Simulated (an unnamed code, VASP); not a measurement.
**One calculation of Ga2GeO5, two programs**

```
CELL_PARAMETERS angstrom
1.85188 -4.95919 0.00000
1.85188 4.95919 0.00000
0.00000 0.00000 9.73716
ATOMIC_POSITIONS crystal
Ga 0.13329 0.86671 0.43274
Ga 0.13329 0.86671 0.06726
Ga 0.86671 0.13329 0.93274
Ga 0.86671 0.13329 0.56726
Ge 0.81572 0.18428 0.25000
Ge 0.18428 0.81572 0.75000
O 0.94549 0.05451 0.38479
O 0.94549 0.05451 0.11521
O 0.68987 0.31013 0.41092
O 0.68987 0.31013 0.08908
O 0.05451 0.94549 0.88479
O 0.05451 0.94549 0.61521
O 0.31013 0.68987 0.58908
O 0.31013 0.68987 0.91092
O 0.74406 0.25594 0.75000
O 0.25594 0.74406 0.25000
```

Alike in both runs: task single point; functional PBE; k mesh 6 × 6 × 2; occupations gaussian, width 0.1 eV; no spin polarisation.

|  | VASP | unnamed code |
| --- | --- | --- |
| version | VASP 6.6.1 | unnamed code |
| potentials or method | VASP PAW PBE potentials, release 64 (Ga_d, Ge_d, O) | scalar-relativistic, plane waves, PAW |
| plane-wave cutoff (eV) | 600 | 420 |
| valence electrons in the cell | 140 | 140 |

```csv
,VASP,unnamed code,unnamed code less VASP
gap on the k mesh at the Fermi level (eV),2.36,2.37,+0.007
least direct gap on the mesh (eV),2.49,2.49,+0.007
pressure (GPa),0.0,-0.3,-0.27
"traceless stress, the component that is largest in VASP (GPa)",-0.20,-0.18,+0.014
rms of the force components (eV/Å),0.025,0.011,-0.0132
```

Atom by atom the forces differ by 0.021 eV/Å (rms over components).

How long it took:

- unnamed code: 50 s of wall time on 1 thread of an Intel Xeon at 2.5 GHz (Skylake/Cascade Lake), started by `dft run input.yaml --threads 1 --pin off --max-ram 2560MiB --backend cpu --events-out ev --progress --plain --runs-dir out`.

Each time is that of a single run on a host shared with other jobs, which can slow it. A run may also have computed things that aren't shown. The unnamed code was a development build. These times show the scale of the cost.
